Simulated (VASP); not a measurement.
A run of VASP 6.6.1 is set up as follows.

INCAR

```
SYSTEM = ZnCd2SeS2
PREC = Accurate ; ENCUT = 500
EDIFF = 1E-6 ; ISMEAR = 0
SIGMA = 0.15 ; LREAL = .False.
LASPH = .True. ; NELM = 120
ALGO = Normal ; ISIF = 2
LWAVE = .False. ; LCHARG = .False.
GGA = PE ; NBANDS = 36
GGA_COMPAT = .False.
```

KPOINTS

```
Automatic mesh
0
Gamma
  3 3 2
  0 0 0
```

The input POSCAR:

```
ZnCd2SeS2
1.0
    5.2387848195      0.0000000000      0.0000000000
   -2.6193924098      4.5369207387      0.0000000000
    0.0000000000      0.0000000000      5.1626045445
Zn Cd Se S
1 2 1 2
Direct
    0.0000000000      0.0000000000      0.0000000000
    0.3333333333      0.6666666667      0.5000000000
    0.6666666667      0.3333333333      0.5000000000
    0.0000000000      0.0000000000      0.5000000000
    0.3333333333      0.6666666667      0.0000000000
    0.6666666667      0.3333333333      0.0000000000
```

Potentials or basis: VASP PAW PBE potentials, release 64 (Zn, Cd, Se, S).

The run is started by

```console
$ cat potpaw_PBE.64/Zn/POTCAR potpaw_PBE.64/Cd/POTCAR potpaw_PBE.64/Se/POTCAR potpaw_PBE.64/S/POTCAR > POTCAR
$ mpirun -np 1 vasp_std > vasp.out
```

Task: Estimate the pressure.

Result: 0.7 GPa.

Task: Estimate the band gap on the k mesh.

Result: Zero (bands 27 and 28 overlap by 1.34 eV).

Caveat: the k points lie up to 0.61 Å⁻¹ apart, too coarse for converged energies and pressures of a metal.

The PBE single point behind this (6 atoms in its input) took 71 s of wall time on one MPI rank of AMD EPYC 7R13. The host was shared with other jobs, which can slow a run.
